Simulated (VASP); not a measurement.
Here is a VASP 6.6.1 calculation.

INCAR

```
SYSTEM = GaAs
PREC = Accurate
ENCUT = 500
EDIFF = 1E-7
ISMEAR = 0
SIGMA = 0.01
LREAL = .False.
LASPH = .True.
NELM = 120
ALGO = Normal
ISIF = 3
LWAVE = .False.
LCHARG = .False.
GGA = CA
IBRION = 2
NSW = 80
EDIFFG = -0.001
PSTRESS = -30.0
GGA_COMPAT = .False.
NELMIN = 4
```

Contents of KPOINTS:

```
regular mesh
0
Gamma
  12 12 12
  0 0 0
```

POSCAR

```
GaAs
1.0
    0.0000000000      2.8437399875      2.8437399875
    2.8437399875      0.0000000000      2.8437399875
    2.8437399875      2.8437399875      0.0000000000
Ga As
1 1
Direct
    0.0000000000      0.0000000000      0.0000000000
    0.7500000000      0.7500000000      0.7500000000
```

Potentials or basis: VASP PAW LDA potentials, release 64 (Ga_d, As).

Run with:

```bash
$ cat potpaw_LDA.64/Ga_d/POTCAR potpaw_LDA.64/As/POTCAR > POTCAR
$ mpirun -np 1 vasp_std > vasp.out
```

Problem. Estimate the space group after relaxing (to 0.1 Å).

Solution. F-43m (No. 216).

Problem. Estimate the relaxed cell.

Solution. a = 4.027 Å, b = 4.027 Å, c = 4.027 Å, α = 60.00°, β = 60.00°, γ = 60.00°.

Problem. Predict the band gap on the k mesh.

Solution. 0.17 eV.

The path:
| step | energy change (eV) | largest force (eV/Å) | pressure (GPa) | volume (Å³) |
| --- | --- | --- | --- | --- |
| 1 | 0.0000 | 0.0000 | -2.73 | 45.99 |
| 2 | 0.0046 | 0.0000 | -3.07 | 46.25 |
| 3 | 0.0036 | 0.0000 | -2.99 | 46.19 |
| 4 | 0.0037 | 0.0000 | -3.03 | 46.20 |
| 5 | 0.0032 | 0.0000 | -2.97 | 46.17 |
| 6 | 0.0035 | 0.0000 | -3.01 | 46.19 |
| 7 | 0.0035 | 0.0000 | -2.98 | 46.19 |
| 8 | 0.0035 | 0.0000 | -3.00 | 46.19 |

Caveat: the cell is relaxed towards a set pressure, so the run minimises the enthalpy, not the energy; semilocal functionals underestimate gaps, and a narrow one can read as zero.

Timing: the LDA cell relaxation behind this (2 atoms in its input) took 2.2 min (wall time) on one MPI rank of Intel Xeon 8481C. The host was shared, so the time is rough.
